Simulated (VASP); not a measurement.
# WSe2 in VASP: single point with PBEsol+D4

Aim: the single point of WSe2 with PBEsol+D4.

Program: VASP 6.6.1. These are calculated values, not measurements. Logs are shortened: lines on timing, memory, paths and dates and some standing lists are left out, and cuts for length are marked.

## (1) The cell of the first run

The cell holds a slab with vacuum, 3 atoms: a = 3.268 Å, b = 3.268 Å, c = 24.680 Å, α = 90.00°, β = 90.00°, γ = 120.00°.

## (2) Single point, PBEsol+D4

Input file INCAR:

```
SYSTEM = WSe2
PREC = Accurate
ENCUT = 400
EDIFF = 1E-6
ISMEAR = 0
SIGMA = 0.04
LREAL = .FALSE.
LASPH = .TRUE.
NELM = 120
ALGO = Normal
ISIF = 2
LWAVE = .FALSE.
LCHARG = .FALSE.
LDIPOL = .TRUE.
IDIPOL = 3
DIPOL = 0.5 0.5 0.380
GGA = PS
IVDW = 13
NBANDS = 20
GGA_COMPAT = .FALSE.
NELMDL = -8
```

Input file KPOINTS:

```
Automatic mesh
0
G
  12 12 1
  0 0 0
```

Input file POSCAR:

```
WSe2
1.0
    3.2678453115      0.0000000000      0.0000000000
   -1.6339226558      2.8300370554      0.0000000000
    0.0000000000      0.0000000000     24.6800000000
Se W
2 1
Direct
    0.6666666667      0.3333333333      0.3122526766
    0.6666666667      0.3333333333      0.4477255106
    0.3333333333      0.6666666667      0.3799688003
```

Potentials or basis: VASP PAW PBE potentials, release 64 (Se, W_sv).

Launch:

```
$ cat potpaw_PBE.64/Se/POTCAR potpaw_PBE.64/W_sv/POTCAR > POTCAR
$ mpirun -np 1 vasp_std > vasp.out
```

OUTCAR:

```text
SYSTEM = WSe2
   PREC = Accurate
   ENCUT = 400
   EDIFF = 1E-6
   ISMEAR = 0
   LREAL = .FALSE.
   LASPH = .TRUE.
   NELM = 120
   ISIF = 2
   GGA = PS
   IVDW = 13
   NELMDL = -8

 ion  position               nearest neighbor table
   1  0.667  0.333  0.312-   3 2.52   3 2.52   3 2.52
   2  0.667  0.333  0.448-   3 2.52   3 2.52   3 2.52
   3  0.333  0.667  0.380-   1 2.52   1 2.52   1 2.52   2 2.52   2 2.52   2 2.52

  LATTYP: Found a hexagonal cell.
 ALAT       =     3.2678453115
 C/A-ratio  =     7.5523770703

  Lattice vectors:

 A1 = (   3.2678453115,   0.0000000000,   0.0000000000)
 A2 = (  -1.6339226558,   2.8300370554,   0.0000000000)
 A3 = (   0.0000000000,   0.0000000000,  24.6800000000)

Analysis of symmetry for initial positions (statically):
=====================================================================
 Subroutine PRICEL returns:
 Original cell was already a primitive cell.

 Routine SETGRP: Setting up the symmetry group for a
 hexagonal supercell.

 Subroutine GETGRP returns: Found  6 space group operations
 (whereof  6 operations were pure point group operations)
 out of a pool of 24 trial point group operations.

The static configuration has the point symmetry C_3v.

Analysis of symmetry for dynamics (positions and initial velocities):
=====================================================================
 Subroutine PRICEL returns:
 Original cell was already a primitive cell.

 Routine SETGRP: Setting up the symmetry group for a
 hexagonal supercell.

 Subroutine GETGRP returns: Found  6 space group operations
 (whereof  6 operations were pure point group operations)
 out of a pool of 24 trial point group operations.

The dynamic configuration has the point symmetry C_3v.

 Subroutine INISYM returns: Found  6 space group operations
 (whereof  6 operations are pure point group operations),
 and found     1 'primitive' translations

----------------------------------------------------------------------------------------

                                     Primitive cell

  volume of cell :     228.2437

  direct lattice vectors                    reciprocal lattice vectors
     3.267845311  0.000000000  0.000000000     0.306012037  0.176676132  0.000000000
    -1.633922656  2.830037055  0.000000000     0.000000000  0.353352264  0.000000000
     0.000000000  0.000000000 24.680000000     0.000000000  0.000000000  0.040518639

  length of vectors
     3.267845311  3.267845312 24.680000000     0.353352264  0.353352264  0.040518639

  position of ions in fractional coordinates (direct lattice)
     0.666666667  0.333333333  0.312252677
     0.666666667  0.333333333  0.447725511
     0.333333333  0.666666667  0.379968800

  ion indices of the primitive-cell ions
   primitive index   ion index
                 1           1
                 2           2
                 3           3

----------------------------------------------------------------------------------------

 KPOINTS: Automatic mesh

Automatic generation of k-mesh.
 Grid dimensions read from file:
 generate k-points for:   12   12    1

 Generating k-lattice:

  Cartesian coordinates                     Fractional coordinates (reciprocal lattice)
     0.025501003  0.014723011  0.000000000     0.083333333 -0.000000000  0.000000000
     0.000000000  0.029446022  0.000000000     0.000000000  0.083333333  0.000000000
     0.000000000  0.000000000  0.040518639     0.000000000  0.000000000  1.000000000

  Length of vectors
     0.029446022  0.029446022  0.040518639

  Shift w.r.t. Gamma in fractional coordinates (k-lattice)
     0.000000000  0.000000000  0.000000000

 Subroutine IBZKPT returns following result:
 ===========================================

 Found     19 irreducible k-points:

 Following reciprocal coordinates:
            Coordinates               Weight
  0.000000  0.000000  0.000000      1.000000
  0.083333  0.000000  0.000000      6.000000
  0.166667 -0.000000  0.000000      6.000000
  0.250000 -0.000000  0.000000      6.000000
  0.333333 -0.000000  0.000000      6.000000
  0.416667 -0.000000  0.000000      6.000000
[... 11 lines left out ...]
  0.333333  0.250000  0.000000     12.000000
  0.333333  0.333333  0.000000      2.000000
   k-points           NKPTS =     19   k-points in BZ     NKDIM =     19   number of bands    NBANDS=     20
   number of dos      NEDOS =    301   number of ions     NIONS =      3
   total plane-waves  NPLWV =  93312
   dimension x,y,z NGX =    24 NGY =   24 NGZ =  162
   dimension x,y,z NGXF=    48 NGYF=   48 NGZF=  324
   ions per type =               2   1
   NGX,Y,Z   is equivalent  to a cutoff of  12.21, 12.21, 10.91 a.u.
   NGXF,Y,Z  is equivalent  to a cutoff of  24.42, 24.42, 21.82 a.u.
 SYSTEM =  WSe2
   PREC   = accura    normal or accurate (medium, high low for compatibility)
   ISTART =      0    job   : 0-new  1-cont  2-samecut
   ICHARG =      2    charge: 1-file 2-atom 10-const
   ISPIN  =      1    spin polarized calculation?
   LNONCOLLINEAR =      F non collinear calculations
   LSORBIT =      F    spin-orbit coupling
   LASPH  =      T    aspherical Exc in radial PAW
   ENCUT  =  400.0 eV  29.40 Ry    5.42 a.u.   5.33  5.33 40.25*2*pi/ulx,y,z
   NELM   =    120;   NELMIN=  2; NELMDL= -8     # of ELM steps
   EDIFF  = 0.1E-05   stopping-criterion for ELM
   LREAL  =      F    real-space projection
   EDIFFG = 0.1E-04   stopping-criterion for IOM
   NSW    =      0    number of steps for IOM
   IBRION =     -1    ionic relax: 0-MD 1-quasi-New 2-CG
   NFREE  =      0    steps in history (QN), initial steepest desc. (CG)
   ISIF   =      2    stress and relaxation
   ISYM   =      2    0-nonsym 1-usesym 2-fastsym
   POTIM  = 0.5000    time-step for ionic-motion
   TEBEG  =    0.0;   TEEND  =   0.0 temperature during run
   PSTRESS=    0.0 pullay stress
   NELECT =      26.0000    total number of electrons
   NUPDOWN=      -1.0000    fix difference up-down
   EMIN   =  10.00;   EMAX   =-10.00  energy-range for DOS
   EFERMI =   0.00;   METHOD = LEGACY
   ISMEAR =     0;   SIGMA  =   0.04  broadening in eV -4-tet -1-fermi 0-gaus
   EFERMI_NEDOS =   21; number of points for ismear=-14 and -15
   IALGO  =     38    algorithm
   IMIX   =      4    mixing-type and parameters
     AMIX     =   0.40;   BMIX     =  1.00
     AMIX_MAG =   1.60;   BMIX_MAG =  1.00
  volume/ion in A,a.u.               =      76.08       513.42
  Fermi-wavevector in a.u.,A,eV,Ry     =   0.793596  1.499680  8.568885  0.629795
  Thomas-Fermi vector in A             =   1.899563
   LORBIT       =      0    0 simple, 1 ext, 2 COOP (PROOUT), +10 PAW based schemes
   GGA     = PS    functional components
   LHFCALC =     F    Hartree Fock is set to
   AEXX    =    0.0000 exact exchange contribution
   IVDW    =    13    specifies the selected vdW correction
   LEPSILON=     F    determine dielectric tensor
   LRPA    =     F    only Hartree local field effects (RPA)
 non-spin polarized calculation
 Gauss-broadening in eV      SIGMA  =   0.04
  energy-cutoff  :      400.00
  volume of cell :      228.24
 maximum number of plane-waves:      4197
 NGX is ok and might be reduce to    24
   NGX = 11   NGY = 11   NGZ = 81

 dipolmoment           0.000000      0.000000      0.000004 electrons x Angstroem

 number of electron      25.9999997 magnetization

 dipolmoment           0.000000      0.000000     -0.000047 electrons x Angstroem

 Free energy of the ion-electron system (eV)
  ---------------------------------------------------
  ext. energy  EPLUGINS =         0.00000000
  ---------------------------------------------------
  free energy    TOTEN  =       -23.23359897 eV

  energy without entropy =      -23.23359897  energy(sigma->0) =      -23.23359897

 E-fermi :  -2.0225     XC(G=0):  -3.2900

 val. band max:       -2.2201809254   @ k =   0.3333   0.3333   0.0000
 cond. band min:      -0.5287393904   @ k =   0.1667   0.1667   0.0000
 fundamental gap:      1.6914415350
 Fermi energy:        -2.0224505769

 k-point     1 :       0.0000    0.0000    0.0000
  band No.  band energies     occupation
      1     -76.1595      2.00000
      2     -40.4271      2.00000
      3     -40.2744      2.00000
      4     -40.2744      2.00000
      5     -17.1341      2.00000
      6     -15.8273      2.00000
[... 12 lines left out ...]
     19       2.6252      0.00000
     20       2.9675      0.00000

 k-point     2 :       0.0833    0.0000    0.0000
  band No.  band energies     occupation
      1     -76.1587      2.00000
      2     -40.4238      2.00000
      3     -40.2916      2.00000
      4     -40.2784      2.00000
      5     -17.0253      2.00000
      6     -15.7729      2.00000
[... 12 lines left out ...]
     19       2.7656      0.00000
     20       3.1767      0.00000

 k-point     3 :       0.1667   -0.0000    0.0000
  band No.  band energies     occupation
      1     -76.1566      2.00000
      2     -40.4147      2.00000
      3     -40.3384      2.00000
      4     -40.2894      2.00000
      5     -16.7132      2.00000
      6     -15.6172      2.00000
[... 12 lines left out ...]
     19       3.1624      0.00000
     20       3.6095      0.00000

 k-point     4 :       0.2500   -0.0000    0.0000
  band No.  band energies     occupation
      1     -76.1537      2.00000
      2     -40.4024      2.00000
      3     -40.4017      2.00000
      4     -40.3043      2.00000
      5     -16.2426      2.00000
      6     -15.3849      2.00000
[... 314 lines left out ...]
 k-point    18 :       0.3333    0.2500    0.0000
  band No.  band energies     occupation
      1     -76.1469      2.00000
      2     -40.4828      2.00000
      3     -40.4068      2.00000
      4     -40.3731      2.00000
      5     -14.8159      2.00000
      6     -14.6874      2.00000
[... 12 lines left out ...]
     19       4.9512      0.00000
     20       6.2561      0.00000

 k-point    19 :       0.3333    0.3333    0.0000
  band No.  band energies     occupation
      1     -76.1465      2.00000
      2     -40.4632      2.00000
      3     -40.4370      2.00000
      4     -40.3714      2.00000
      5     -14.7214      2.00000
      6     -14.6370      2.00000
[... 12 lines left out ...]
     19       4.3186      0.00000
     20       6.4982      0.00000

------------------------ aborting loop because EDIFF is reached ----------------------------------------

 vacuum level on the upper side and lower side of the slab       (xc-potential included)        -0.011        -0.010

  DFT-D4 for vdW energy calculation

  Edisp (eV):   -0.57737

  FORCE on cell =-STRESS in cart. coord.  units (eV):
  Direction    XX          YY          ZZ          XY          YZ          ZX
  --------------------------------------------------------------------------------------
  -------------------------------------------------------------------------------------
  Total      -0.37193    -0.37193     0.14331     0.00000     0.00000    -0.00000
  in kB      -2.61078    -2.61078     1.00597     0.00000     0.00000    -0.00000
  external pressure =       -1.41 kB  Pullay stress =        0.00 kB

 VOLUME and BASIS-vectors are now :
 -----------------------------------------------------------------------------
  energy-cutoff  :      400.00
  volume of cell :      228.24
      direct lattice vectors                 reciprocal lattice vectors
     3.267845311  0.000000000  0.000000000     0.306012037  0.176676132  0.000000000
    -1.633922656  2.830037055  0.000000000     0.000000000  0.353352264  0.000000000
     0.000000000  0.000000000 24.680000000     0.000000000  0.000000000  0.040518639

 POSITION                                       TOTAL-FORCE (eV/Angst)
 -----------------------------------------------------------------------------------
      1.63392      0.94335      7.70640         0.000000     -0.000000     -0.056575
      1.63392      0.94335     11.04987        -0.000000      0.000000      0.041660
     -0.00000      1.88669      9.37763         0.000000      0.000000      0.014915
 -----------------------------------------------------------------------------------
    total drift:                                0.000000     -0.000000      0.000272

  FREE ENERGIE OF THE ION-ELECTRON SYSTEM (eV)
  ---------------------------------------------------
  free  energy   TOTEN  =       -23.8109733238 eV

  energy  without entropy=      -23.8109733238  energy(sigma->0) =      -23.81097332

 vacuum level on the upper side and lower side of the slab         2.893         2.896
```

It took 2.8 min on 1 thread of Intel Xeon 8259CL, shared host; peak memory 0.31 GiB.

What came out:

- Free energy: -23.8110 eV
- Largest force: 0.057 eV/Å
- Band gap on the k mesh: 1.69 eV
- Dispersion energy per atom: -0.192 eV

Forces in eV/Å, atoms in the order of the input:
```
Se   0.000  0.000 -0.057
Se   0.000  0.000  0.042
W    0.000  0.000  0.015
```

Caveat: the PAW data sets were made with another functional, which shifts forces and pressure a little; spin-orbit coupling is left out, which moves the levels of the heavy elements.
